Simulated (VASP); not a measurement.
# ZnCd2SeS2 (Fmmm) in VASP: single point with PBE

Aim: the single point of ZnCd2SeS2 with PBE.

Everything below comes from runs of VASP 6.6.1. Logs are shortened: lines on timing, memory, paths and dates and some standing lists are left out, and cuts for length are marked.

## 1. The cell of the first run

It takes space group Fmmm (No. 69, orthorhombic). Conventional cell: a = 6.596 Å, b = 8.556 Å, c = 12.780 Å, α = 90.00°, β = 90.00°, γ = 90.00°. Zn (site symmetry mmm) has 2 S at 2.17 Å within 2.9 Å. Cd (site symmetry 2/m) has 2 S at 2.37 Å within 3.1 Å. Within 4.3 Å of Se (site symmetry mmm) lie 4 Zn at 3.30 to 4.28 Å and 4 Cd at 3.84 Å and 6 S at 3.95 to 4.22 Å. S (site symmetry mm2) has 1 Zn at 2.17 Å and 2 Cd at 2.37 Å within 2.9 Å.

The cell was generated, and may not be a known phase.

## 2. Single point, PBE

The input, INCAR:

```
PREC = Accurate
ENCUT = 500
EDIFF = 1E-6
ISMEAR = 0
SIGMA = 0.15
LREAL = F
LASPH = T
NELM = 120
ALGO = Normal
ISIF = 2
LWAVE = F
LCHARG = T
GGA = PE
LELF = T
LVHAR = T
NBANDS = 36
GGA_COMPAT = F
```

The input, KPOINTS:

```
Automatic mesh
0
Gamma
  3 3 3
```

The input, POSCAR:

```
ZnCd2SeS2
1.0
    0.0000000000      4.2780092301      6.3901741078
    3.2982108954      0.0000000000      6.3901741078
    3.2982108954      4.2780092301      0.0000000000
Zn Cd Se S
1 2 1 2
Direct
    0.0000000000      0.0000000000      0.0000000000
    0.0000000000      0.5000000000      0.5000000000
    0.5000000000      0.0000000000      0.0000000000
    0.5000000000      0.5000000000      0.5000000000
    0.1701391437      0.1701391437      0.8298608563
    0.8298608563      0.8298608563      0.1701391437
```

Potentials or basis: VASP PAW PBE potentials, release 64 (Zn, Cd, Se, S).

Started as:

```bash
cat potpaw_PBE.64/Zn/POTCAR potpaw_PBE.64/Cd/POTCAR potpaw_PBE.64/Se/POTCAR potpaw_PBE.64/S/POTCAR > POTCAR
mpirun -np 1 vasp_std > vasp.out
```

OUTCAR:

```text
PREC = Accurate
   ENCUT = 500
   EDIFF = 1E-6
   ISMEAR = 0
   LREAL = F
   LASPH = T
   NELM = 120
   ISIF = 2
   GGA = PE

 ion  position               nearest neighbor table
   1  0.000  0.000  0.000-   5 2.17   6 2.17
   2  0.000  0.500  0.500-   5 2.37   6 2.37   3 3.30   3 3.30
   3  0.500  0.000  0.000-   5 2.37   6 2.37   2 3.30   2 3.30
   4  0.500  0.500  0.500-
   5  0.170  0.170  0.830-   1 2.17   2 2.37   3 2.37
   6  0.830  0.830  0.170-   1 2.17   2 2.37   3 2.37

  LATTYP: Found a face centered orthorhombic cell.
 ALAT       =     6.5964217908
 B/A-ratio  =     1.2970696434
 C/A-ratio  =     1.9374667996

  Lattice vectors:

 A1 = (   0.0000000000,   4.2780092301,   6.3901741078)
 A2 = (   3.2982108954,   0.0000000000,   6.3901741078)
 A3 = (   3.2982108954,   4.2780092301,   0.0000000000)

Analysis of symmetry for initial positions (statically):
=====================================================================
 Subroutine PRICEL returns:
 Original cell was already a primitive cell.

 Routine SETGRP: Setting up the symmetry group for a
 face centered orthorhombic supercell.

 Subroutine GETGRP returns: Found  8 space group operations
 (whereof  8 operations were pure point group operations)
 out of a pool of  8 trial point group operations.

The static configuration has the point symmetry D_2h.

Analysis of symmetry for dynamics (positions and initial velocities):
=====================================================================
 Subroutine PRICEL returns:
 Original cell was already a primitive cell.

 Routine SETGRP: Setting up the symmetry group for a
 face centered orthorhombic supercell.

 Subroutine GETGRP returns: Found  8 space group operations
 (whereof  8 operations were pure point group operations)
 out of a pool of  8 trial point group operations.

The dynamic configuration has the point symmetry D_2h.

 Subroutine INISYM returns: Found  8 space group operations
 (whereof  8 operations are pure point group operations),
 and found     1 'primitive' translations

----------------------------------------------------------------------------------------

                                     Primitive cell

  volume of cell :     180.3279

  direct lattice vectors                    reciprocal lattice vectors
     0.000000000  4.278009230  6.390174108    -0.151597340  0.116876793  0.078245129
[... 78 lines left out ...]
   LREAL  =      F    real-space projection
   EDIFFG = 0.1E-04   stopping-criterion for IOM
   NSW    =      0    number of steps for IOM
   IBRION =     -1    ionic relax: 0-MD 1-quasi-New 2-CG
   NFREE  =      0    steps in history (QN), initial steepest desc. (CG)
   ISIF   =      2    stress and relaxation
   ISYM   =      2    0-nonsym 1-usesym 2-fastsym
   POTIM  = 0.5000    time-step for ionic-motion
   TEBEG  =    0.0;   TEEND  =   0.0 temperature during run
   PSTRESS=    0.0 pullay stress
   NELECT =      54.0000    total number of electrons
   NUPDOWN=      -1.0000    fix difference up-down
   EMIN   =  10.00;   EMAX   =-10.00  energy-range for DOS
   EFERMI =   0.00;   METHOD = LEGACY
   ISMEAR =     0;   SIGMA  =   0.15  broadening in eV -4-tet -1-fermi 0-gaus
   EFERMI_NEDOS =   21; number of points for ismear=-14 and -15
   IALGO  =     38    algorithm
   IMIX   =      4    mixing-type and parameters
     AMIX     =   0.40;   BMIX     =  1.00
     AMIX_MAG =   1.60;   BMIX_MAG =  1.00
  volume/ion in A,a.u.               =      30.05       202.82
  Fermi-wavevector in a.u.,A,eV,Ry     =   1.095263  2.069747 16.321567  1.199601
  Thomas-Fermi vector in A             =   2.231583
   LORBIT       =      0    0 simple, 1 ext, 2 COOP (PROOUT), +10 PAW based schemes
   GGA     = PE    functional components
   LHFCALC =     F    Hartree Fock is set to
   AEXX    =    0.0000 exact exchange contribution
   IVDW    =     0    specifies the selected vdW correction
   LEPSILON=     F    determine dielectric tensor
   LRPA    =     F    only Hartree local field effects (RPA)
 non-spin polarized calculation
 Gauss-broadening in eV      SIGMA  =   0.15
  energy-cutoff  :      500.00
  volume of cell :      180.33
 maximum number of plane-waves:      4600
   NGX = 29   NGY = 27   NGZ = 19

 number of electron      53.9999989 magnetization

 Free energy of the ion-electron system (eV)
  ---------------------------------------------------
  ext. energy  EPLUGINS =         0.00000000
  ---------------------------------------------------
  free energy    TOTEN  =       -13.75450928 eV

  energy without entropy =      -13.73800834  energy(sigma->0) =      -13.74625881

 E-fermi :   0.9344     XC(G=0):  -8.3217

 val. band max:        0.7873430417   @ k =  -0.3333   0.3333  -0.0000
 cond. band min:       1.2417365975   @ k =   0.3333   0.3333   0.0000
 fundamental gap:      0.4543935558
 Fermi energy:         0.9344119971

 k-point     1 :       0.0000    0.0000    0.0000
  band No.  band energies     occupation
      1     -13.3064      2.00000
      2     -12.2319      2.00000
      3      -9.7372      2.00000
      4      -9.1862      2.00000
      5      -8.6967      2.00000
      6      -8.6272      2.00000
[... 301 lines left out ...]
     35       6.6402      0.00000
     36       7.5972      0.00000

------------------------ aborting loop because EDIFF is reached ----------------------------------------

  FORCE on cell =-STRESS in cart. coord.  units (eV):
  Direction    XX          YY          ZZ          XY          YZ          ZX
  --------------------------------------------------------------------------------------
  -------------------------------------------------------------------------------------
  Total       -0.3375669      0.6906678      0.9953803     -0.0000000      0.0000000      0.0000000
  in kB       -2.9992147      6.1364463      8.8437572     -0.0000000      0.0000000      0.0000000
  external PRESSURE =       3.9936629 kB  Pullay stress =       0.0000000 kB

 VOLUME and BASIS-vectors are now :
 -----------------------------------------------------------------------------
  energy-cutoff  :      500.00
  volume of cell :      180.33
      direct lattice vectors                 reciprocal lattice vectors
     0.000000000  4.278009230  6.390174108    -0.151597340  0.116876793  0.078245129
     3.298210895  0.000000000  6.390174108     0.151597340 -0.116876793  0.078245129
     3.298210895  4.278009230  0.000000000     0.151597340  0.116876793 -0.078245129

 POSITION                                       TOTAL-FORCE (eV/Angst)
 -----------------------------------------------------------------------------------
      0.00000      0.00000      0.00000         0.000000     -0.000000     -0.000000
      3.29821      2.13900      3.19509        -0.000000      0.000000     -0.000000
      0.00000      2.13900      3.19509         0.000000      0.000000     -0.000000
      3.29821      4.27801      6.39017         0.000000     -0.000000     -0.000000
      3.29821      4.27801      2.17444         0.000000     -0.000000     -0.073862
      3.29821      4.27801     10.60591         0.000000     -0.000000      0.073862
 -----------------------------------------------------------------------------------
    total drift:                               -0.000000      0.000000     -0.000000

  FREE ENERGIE OF THE ION-ELECTRON SYSTEM (eV)
  ---------------------------------------------------
  free  energy   TOTEN  =       -13.7545092777 eV

  energy  without entropy=      -13.7380083379  energy(sigma->0) =      -13.74625881
```

OSZICAR:

```text
N       E                     dE             d eps       ncg     rms          rms(c)
DAV:   1     0.400847603606E+03    0.40085E+03   -0.24490E+04   576   0.139E+03
DAV:   2     0.210158080703E+02   -0.37983E+03   -0.36434E+03   592   0.348E+02
DAV:   3    -0.159843018775E+02   -0.37000E+02   -0.36472E+02   664   0.108E+02
DAV:   4    -0.169646681233E+02   -0.98037E+00   -0.97761E+00   648   0.173E+01
DAV:   5    -0.169787683516E+02   -0.14100E-01   -0.14098E-01   656   0.209E+00    0.123E+01
DAV:   6    -0.138734858821E+02    0.31053E+01   -0.93000E+00   732   0.257E+01    0.107E+01
DAV:   7    -0.137878362132E+02    0.85650E-01   -0.15129E+00   644   0.692E+00    0.656E+00
DAV:   8    -0.137539988115E+02    0.33837E-01   -0.15054E-01   624   0.290E+00    0.109E+00
DAV:   9    -0.137532597453E+02    0.73907E-03   -0.10698E-02   660   0.843E-01    0.303E-01
DAV:  10    -0.137540829707E+02   -0.82323E-03   -0.24826E-03   624   0.289E-01    0.143E-01
DAV:  11    -0.137545016184E+02   -0.41865E-03   -0.79975E-04   608   0.196E-01    0.354E-02
DAV:  12    -0.137545028985E+02   -0.12800E-05   -0.22196E-04   652   0.807E-02    0.122E-02
DAV:  13    -0.137545066690E+02   -0.37705E-05   -0.37580E-05   648   0.258E-02    0.105E-02
DAV:  14    -0.137545092460E+02   -0.25770E-05   -0.42064E-06   548   0.110E-02    0.295E-03
DAV:  15    -0.137545092777E+02   -0.31756E-07   -0.23212E-06   416   0.372E-03
   1 F= -.13754509E+02 E0= -.13746259E+02  d E =-.165009E-01
```

It used 74 s of CPU time on 1 thread of Intel Xeon 8481C (shared host).

Results:

```yaml
Free_energy: -13.7545 eV
Pressure: 0.4 GPa
Largest_force: 0.074 eV/Å
Band_gap_on_the_k_mesh: zero (bands 27 and 28 overlap by 0.07 eV)
```

Forces in eV/Å, atoms in the order of the input:
```
Zn   0.000  0.000  0.000
Cd   0.000  0.000  0.000
Cd   0.000  0.000  0.000
Se   0.000  0.000  0.000
S    0.000  0.000 -0.074
S    0.000  0.000  0.074
```

Caveat: the k points lie up to 0.43 Å⁻¹ apart; semilocal functionals underestimate gaps, and a narrow one can read as zero.

The gap in the log of VASP goes by the Fermi energy; the results here count the filled bands.